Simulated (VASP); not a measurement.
# GeBr2 (P-3m1) in VASP: further runs

Runs on GeBr2. Level: LDA. Tasks: single point, relaxation of cell and atoms.

Everything below comes from runs of VASP 6.6.1. Logs are shortened: lines on timing, memory, paths and dates and some standing lists are left out, and cuts for length are marked.

### 1 The cell of the first run

The structure is trigonal, space group P-3m1 (No. 164). Conventional cell: a = 3.919 Å, b = 3.919 Å, c = 6.104 Å, α = 90.00°, β = 90.00°, γ = 120.00°. Ge (site symmetry -3m) has 6 Br at 2.77 Å within 3.7 Å. Br (site symmetry 3m) has 3 Ge at 2.77 Å and 3 Br at 3.69 Å within 3.7 Å.

### 2 Single point, LDA

INCAR

```
PREC = Accurate
ENCUT = 500
EDIFF = 1E-6
ISMEAR = -1
SIGMA = 0.02
LREAL = False
LASPH = True
NELM = 120
ALGO = Normal
ISIF = 2
LWAVE = False
LCHARG = False
GGA = CA
NBANDS = 21
GGA_COMPAT = False
```

KPOINTS

```
regular mesh
0
Gamma
  5 5 3
```

POSCAR

```
GeBr2
1.0
    3.9191455769      0.0000000000      0.0000000000
   -1.9595727884      3.3940796307      0.0000000000
    0.0000000000      0.0000000000      6.1043111787
Ge Br
1 2
Direct
    0.0000000000      0.0000000000      0.0000000000
    0.3333333333      0.6666666667      0.2617156066
    0.6666666667      0.3333333333      0.7382843934
```

Potentials or basis: VASP PAW LDA potentials, release 64 (Ge_d, Br).

Launch:

```
$ cat potpaw_LDA.64/Ge_d/POTCAR potpaw_LDA.64/Br/POTCAR > POTCAR
$ mpirun -np 1 vasp_std > vasp.out
```

OUTCAR:

```text
PREC = Accurate
   ENCUT = 500
   EDIFF = 1E-6
   ISMEAR = -1
   LREAL = False
   LASPH = True
   NELM = 120
   ISIF = 2
   GGA = CA

 ion  position               nearest neighbor table
   1  0.000  0.000  0.000-   2 2.77   3 2.77   2 2.77   3 2.77   3 2.77   2 2.77
   2  0.333  0.667  0.262-   1 2.77   1 2.77   1 2.77
   3  0.667  0.333  0.738-   1 2.77   1 2.77   1 2.77

  LATTYP: Found a hexagonal cell.
 ALAT       =     3.9191455769
 C/A-ratio  =     1.5575617335

  Lattice vectors:

 A1 = (   3.9191455769,   0.0000000000,   0.0000000000)
 A2 = (  -1.9595727884,   3.3940796307,   0.0000000000)
 A3 = (   0.0000000000,   0.0000000000,   6.1043111787)

Analysis of symmetry for initial positions (statically):
=====================================================================
 Subroutine PRICEL returns:
 Original cell was already a primitive cell.

 Routine SETGRP: Setting up the symmetry group for a
 hexagonal supercell.

 Subroutine GETGRP returns: Found 12 space group operations
 (whereof 12 operations were pure point group operations)
 out of a pool of 24 trial point group operations.

The static configuration has the point symmetry D_3d.

Analysis of symmetry for dynamics (positions and initial velocities):
=====================================================================
 Subroutine PRICEL returns:
 Original cell was already a primitive cell.

 Routine SETGRP: Setting up the symmetry group for a
 hexagonal supercell.

 Subroutine GETGRP returns: Found 12 space group operations
 (whereof 12 operations were pure point group operations)
 out of a pool of 24 trial point group operations.

The dynamic configuration has the point symmetry D_3d.

 Subroutine INISYM returns: Found 12 space group operations
 (whereof 12 operations are pure point group operations),
 and found     1 'primitive' translations

----------------------------------------------------------------------------------------

                                     Primitive cell

  volume of cell :      81.1989

  direct lattice vectors                    reciprocal lattice vectors
     3.919145577  0.000000000  0.000000000     0.255157656  0.147315342  0.000000000
    -1.959572788  3.394079631  0.000000000     0.000000000  0.294630683  0.000000000
     0.000000000  0.000000000  6.104311179     0.000000000  0.000000000  0.163818647

  length of vectors
     3.919145577  3.919145577  6.104311179     0.294630683  0.294630683  0.163818647

  position of ions in fractional coordinates (direct lattice)
     0.000000000  0.000000000  0.000000000
     0.333333333  0.666666667  0.261715607
     0.666666667  0.333333333  0.738284393

  ion indices of the primitive-cell ions
   primitive index   ion index
                 1           1
                 2           2
                 3           3

----------------------------------------------------------------------------------------

 KPOINTS: regular mesh

Automatic generation of k-mesh.
 Grid dimensions read from file:
 generate k-points for:    5    5    3

 Generating k-lattice:

  Cartesian coordinates                     Fractional coordinates (reciprocal lattice)
     0.051031531  0.029463068  0.000000000     0.200000000 -0.000000000  0.000000000
     0.000000000  0.058926137  0.000000000     0.000000000  0.200000000  0.000000000
     0.000000000  0.000000000  0.054606216     0.000000000  0.000000000  0.333333333

  Length of vectors
     0.058926137  0.058926137  0.054606216

  Shift w.r.t. Gamma in fractional coordinates (k-lattice)
     0.000000000  0.000000000  0.000000000

 Subroutine IBZKPT returns following result:
 ===========================================

 Found     12 irreducible k-points:

 Following reciprocal coordinates:
            Coordinates               Weight
  0.000000  0.000000  0.000000      1.000000
  0.200000  0.000000  0.000000      6.000000
  0.400000  0.000000  0.000000      6.000000
  0.200000  0.200000  0.000000      6.000000
  0.400000  0.200000  0.000000      6.000000
  0.000000  0.000000  0.333333      2.000000
  0.200000  0.000000  0.333333      6.000000
  0.000000  0.200000  0.333333      6.000000
  0.400000  0.000000  0.333333      6.000000
  0.000000  0.400000  0.333333      6.000000
  0.200000  0.200000  0.333333     12.000000
  0.400000  0.200000  0.333333     12.000000
   k-points           NKPTS =     12   k-points in BZ     NKDIM =     12   number of bands    NBANDS=     21
   number of dos      NEDOS =    301   number of ions     NIONS =      3
   total plane-waves  NPLWV =  43200
   dimension x,y,z NGX =    30 NGY =   30 NGZ =   48
   dimension x,y,z NGXF=    60 NGYF=   60 NGZF=   96
   ions per type =               1   2
   NGX,Y,Z   is equivalent  to a cutoff of  12.73, 12.73, 13.07 a.u.
   NGXF,Y,Z  is equivalent  to a cutoff of  25.45, 25.45, 26.14 a.u.
 SYSTEM =  unknown system
   PREC   = accura    normal or accurate (medium, high low for compatibility)
   ISTART =      0    job   : 0-new  1-cont  2-samecut
   ICHARG =      2    charge: 1-file 2-atom 10-const
   ISPIN  =      1    spin polarized calculation?
   LNONCOLLINEAR =      F non collinear calculations
   LSORBIT =      F    spin-orbit coupling
   LASPH  =      T    aspherical Exc in radial PAW
   ENCUT  =  500.0 eV  36.75 Ry    6.06 a.u.   7.15  7.15 11.13*2*pi/ulx,y,z
   NELM   =    120;   NELMIN=  2; NELMDL= -5     # of ELM steps
   EDIFF  = 0.1E-05   stopping-criterion for ELM
   LREAL  =      F    real-space projection
   EDIFFG = 0.1E-04   stopping-criterion for IOM
   NSW    =      0    number of steps for IOM
   IBRION =     -1    ionic relax: 0-MD 1-quasi-New 2-CG
   NFREE  =      0    steps in history (QN), initial steepest desc. (CG)
   ISIF   =      2    stress and relaxation
   ISYM   =      2    0-nonsym 1-usesym 2-fastsym
   POTIM  = 0.5000    time-step for ionic-motion
   TEBEG  =    0.0;   TEEND  =   0.0 temperature during run
   PSTRESS=    0.0 pullay stress
   NELECT =      28.0000    total number of electrons
   NUPDOWN=      -1.0000    fix difference up-down
   EMIN   =  10.00;   EMAX   =-10.00  energy-range for DOS
   EFERMI =   0.00;   METHOD = LEGACY
   ISMEAR =    -1;   SIGMA  =   0.02  broadening in eV -4-tet -1-fermi 0-gaus
   EFERMI_NEDOS =   21; number of points for ismear=-14 and -15
   IALGO  =     38    algorithm
   IMIX   =      4    mixing-type and parameters
     AMIX     =   0.40;   BMIX     =  1.00
     AMIX_MAG =   1.60;   BMIX_MAG =  1.00
  volume/ion in A,a.u.               =      27.07       182.65
  Fermi-wavevector in a.u.,A,eV,Ry     =   1.148006  2.169417 17.931359  1.317918
  Thomas-Fermi vector in A             =   2.284683
   LORBIT       =      0    0 simple, 1 ext, 2 COOP (PROOUT), +10 PAW based schemes
   GGA     = CA    functional components
   LHFCALC =     F    Hartree Fock is set to
   AEXX    =    0.0000 exact exchange contribution
   IVDW    =     0    specifies the selected vdW correction
   LEPSILON=     F    determine dielectric tensor
   LRPA    =     F    only Hartree local field effects (RPA)
 non-spin polarized calculation
  energy-cutoff  :      500.00
  volume of cell :       81.20
 maximum number of plane-waves:      2070
 NGX is ok and might be reduce to    30

 number of electron      27.9999996 magnetization

 Free energy of the ion-electron system (eV)
  ---------------------------------------------------
  ext. energy  EPLUGINS =         0.00000000
  ---------------------------------------------------
  free energy    TOTEN  =       -11.07390453 eV

  energy without entropy =      -11.07390453  energy(sigma->0) =      -11.07390453

 E-fermi :   2.4511     XC(G=0):  -9.3733

 val. band max:        1.9256747703   @ k =   0.2000   0.0000   0.3333
 cond. band min:       3.9677861239   @ k =   0.0000   0.0000   0.3333
 fundamental gap:      2.0421113536
 Fermi energy:         2.4511146813

 k-point     1 :       0.0000    0.0000    0.0000
  band No.  band energies     occupation
      1     -22.2556      2.00000
      2     -22.2556      2.00000
      3     -22.2510      2.00000
      4     -22.2482      2.00000
      5     -22.2482      2.00000
      6     -13.2255      2.00000
[... 13 lines left out ...]
     20      10.9592      0.00000
     21      10.9596      0.00000

 k-point     2 :       0.2000    0.0000    0.0000
  band No.  band energies     occupation
      1     -22.2580      2.00000
      2     -22.2546      2.00000
      3     -22.2501      2.00000
      4     -22.2484      2.00000
      5     -22.2472      2.00000
      6     -13.0103      2.00000
[... 13 lines left out ...]
     20      10.6295      0.00000
     21      11.4475      0.00000

 k-point     3 :       0.4000    0.0000    0.0000
  band No.  band energies     occupation
      1     -22.2620      2.00000
      2     -22.2539      2.00000
      3     -22.2506      2.00000
      4     -22.2464      2.00000
      5     -22.2445      2.00000
      6     -12.5558      2.00000
[... 13 lines left out ...]
     20      11.8475      0.00000
     21      13.3247      0.00000

 k-point     4 :       0.2000    0.2000    0.0000
  band No.  band energies     occupation
      1     -22.2599      2.00000
      2     -22.2551      2.00000
      3     -22.2487      2.00000
      4     -22.2487      2.00000
      5     -22.2452      2.00000
      6     -12.6685      2.00000
[... 13 lines left out ...]
     20      11.0721      0.00000
     21      12.7283      0.00000

 k-point     5 :       0.4000    0.2000    0.0000
  band No.  band energies     occupation
      1     -22.2608      2.00000
      2     -22.2559      2.00000
      3     -22.2491      2.00000
      4     -22.2464      2.00000
      5     -22.2452      2.00000
      6     -12.3567      2.00000
[... 13 lines left out ...]
     20      11.0733      0.00000
     21      12.8736      0.00000
[... 94 lines left out ...]
     20      11.8004      0.00000
     21      12.1157      0.00000

 k-point    10 :       0.0000    0.4000    0.3333
  band No.  band energies     occupation
      1     -22.2620      2.00000
      2     -22.2540      2.00000
      3     -22.2506      2.00000
      4     -22.2464      2.00000
      5     -22.2446      2.00000
      6     -12.4832      2.00000
[... 13 lines left out ...]
     20      11.3012      0.00000
     21      11.6819      0.00000

 k-point    11 :       0.2000    0.2000    0.3333
  band No.  band energies     occupation
      1     -22.2600      2.00000
      2     -22.2551      2.00000
      3     -22.2487      2.00000
      4     -22.2487      2.00000
      5     -22.2452      2.00000
      6     -12.5716      2.00000
[... 13 lines left out ...]
     20      10.8228      0.00000
     21      11.0750      0.00000

 k-point    12 :       0.4000    0.2000    0.3333
  band No.  band energies     occupation
      1     -22.2608      2.00000
      2     -22.2560      2.00000
      3     -22.2491      2.00000
      4     -22.2464      2.00000
      5     -22.2452      2.00000
      6     -12.3187      2.00000
[... 13 lines left out ...]
     20      11.3612      0.00000
     21      12.1757      0.00000

------------------------ aborting loop because EDIFF is reached ----------------------------------------

  FORCE on cell =-STRESS in cart. coord.  units (eV):
  Direction    XX          YY          ZZ          XY          YZ          ZX
  --------------------------------------------------------------------------------------
  -------------------------------------------------------------------------------------
  Total        0.0629171      0.0629171      0.0380304      0.0000000      0.0000000      0.0000000
  in kB        1.2414508      1.2414508      0.7503983      0.0000000      0.0000000      0.0000000
  external PRESSURE =       1.0777667 kB  Pullay stress =       0.0000000 kB

 VOLUME and BASIS-vectors are now :
 -----------------------------------------------------------------------------
  energy-cutoff  :      500.00
  volume of cell :       81.20
      direct lattice vectors                 reciprocal lattice vectors
     3.919145577  0.000000000  0.000000000     0.255157656  0.147315342  0.000000000
    -1.959572788  3.394079631  0.000000000     0.000000000  0.294630683  0.000000000
     0.000000000  0.000000000  6.104311179     0.000000000  0.000000000  0.163818647

 POSITION                                       TOTAL-FORCE (eV/Angst)
 -----------------------------------------------------------------------------------
      0.00000      0.00000      0.00000        -0.000000      0.000000      0.000000
     -0.00000      2.26272      1.59759         0.000000     -0.000000      0.019921
      1.95957      1.13136      4.50672        -0.000000      0.000000     -0.019921
 -----------------------------------------------------------------------------------
    total drift:                               -0.000000     -0.000000     -0.000000

  FREE ENERGIE OF THE ION-ELECTRON SYSTEM (eV)
  ---------------------------------------------------
  free  energy   TOTEN  =       -11.0739045288 eV

  energy  without entropy=      -11.0739045288  energy(sigma->0) =      -11.07390453
```

It took 19 s on 1 thread of Intel Xeon 8259CL, shared host; peak memory 0.17 GiB.

Results:

- Free energy: -11.0739 eV
- Pressure: 0.1 GPa
- Largest force: 0.020 eV/Å
- Band gap on the k mesh: 2.04 eV (least direct gap 2.16 eV)

Forces in eV/Å, atoms in the order of the input:
```
Ge   0.000  0.000  0.000
Br   0.000  0.000  0.020
Br   0.000  0.000 -0.020
```

[end of part 1 of 2]
